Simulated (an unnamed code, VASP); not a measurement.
## Cs: VASP beside the unnamed code

```
Cs
1.0
     0.00000   -4.33284    0.00000
     4.33284    0.00000    0.00000
    -2.16642    2.16642    7.31861
Cs
2
Cartesian
  0.0000 0.0000 5.1450
  2.1664 -2.1664 2.1736
```

Alike in both runs: task single point; functional PBE; k mesh 6 × 6 × 6; occupations gaussian, width 0.1 eV; no spin polarisation.

|  | VASP | unnamed code |
| --- | --- | --- |
| version | VASP 6.6.1 | unnamed code |
| potentials or method | VASP PAW PBE potentials, release 64 (Cs_sv), cutoff 400 eV | scalar-relativistic, plane waves, PAW |
| valence electrons in the cell | 18 | 18 |

```tsv
	VASP	unnamed code	unnamed code less VASP
gap on the k mesh at the Fermi level (eV)	none	none	-
rms of the force components (eV/Å)	0.295	0.293	-0.0018
```

Atom by atom the forces differ by 0.002 eV/Å (rms over components). A gap of «none» marks a metal or a gap that the smearing closes.

Neither program's run includes spin-orbit coupling.

Time and hardware:

- unnamed code: 5.6 s of wall time on 2 threads of an Arm Neoverse V1, started by `dft run input.yaml --threads 2 --pin off --max-ram 4096MiB --backend cpu --events-out ev --progress --plain --runs-dir out`.

Each run was timed once on a shared host, so it is rough. A time includes anything else that the run computed. The unnamed code was a development build.
